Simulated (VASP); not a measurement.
CoO: single point with PBE+U

Crystal: CoO.

```
Co O
1.0
     0.00000    2.13000    2.13000
     2.13000    0.00000    2.13000
     2.13000    2.13000    0.00000
Co O
1 1
Direct
  0.00000 0.00000 0.00000
  0.48446 0.49968 0.49333
```

```
Program                : VASP 6.6.1
Task                   : single point
Functional             : PBE
Potentials or basis    : VASP PAW PBE potentials, release 64 (Co, O)
Cutoff                 : 520 eV
k mesh                 : 9 × 9 × 9
Occupations            : fermi-dirac, width 0.1 eV
Spin                   : collinear spin, ferromagnetic start
Starting moments       : [2.86, 0.23] μB
Hubbard terms          : Co d U = 4.0 eV
Dipole correction      : no
Further INCAR settings : ALGO = Normal; EDIFF = 1e-07; NBANDS = 18
```

```
Pressure                                              : -0.9 GPa
Largest force                                         : 0.268 eV/Å
Band gap on the k mesh                                : zero (filled and empty bands overlap)
Net moment                                            : 2.98 μB per cell
Site moments                                          : Co +2.74; O +0.24 μB
Valence electrons inside the program's atomic spheres : Co 7.81; O 5.00
```

Forces in eV/Å, atoms in the order of the input:
```
Co  -0.066 -0.212 -0.150
O    0.066  0.212  0.150
```

Stress tensor (GPa, compression positive):
```
-1.10 -0.10 -0.08
-0.10 -0.62 -0.24
-0.08 -0.24 -0.88
```

Levels at points of the mesh, in eV from the Fermi level:
Spin up:
```csv
k point,band 5,band 6,band 7,band 8,band 9,band 10,band 11,band 12,band 13,band 14
"(0.00, 0.00, 0.00)",-4.35,-4.33,-2.23,-2.22,-2.21,1.71,17.46,17.65,17.66,17.75
```
Spin down:
```tsv
k point	band 2	band 3	band 4	band 5	band 6	band 7	band 8	band 9	band 10	band 11
(0.00, 0.00, 0.00)	-1.90	-1.88	-1.84	-1.12	-1.06	-1.02	2.21	2.22	2.23	17.40
```

Eigenvalues of the final occupation matrices:
```
    site  spin  trace               eigenvalues
site 1 d     1   4.94  0.97 0.97 0.97 1.01 1.01
site 1 d     2   2.24  0.13 0.13 0.66 0.66 0.66
```

Wall time 4 min on 1 thread of AMD EPYC 9R45 96-Core Processor (Zen 5), with other jobs on the host, peak memory 0.27 GiB.

Caveat: a cell with one magnetic atom can't hold antiferromagnetic order, which such compounds often take. The state reached can hang on the start; a lower one may exist.
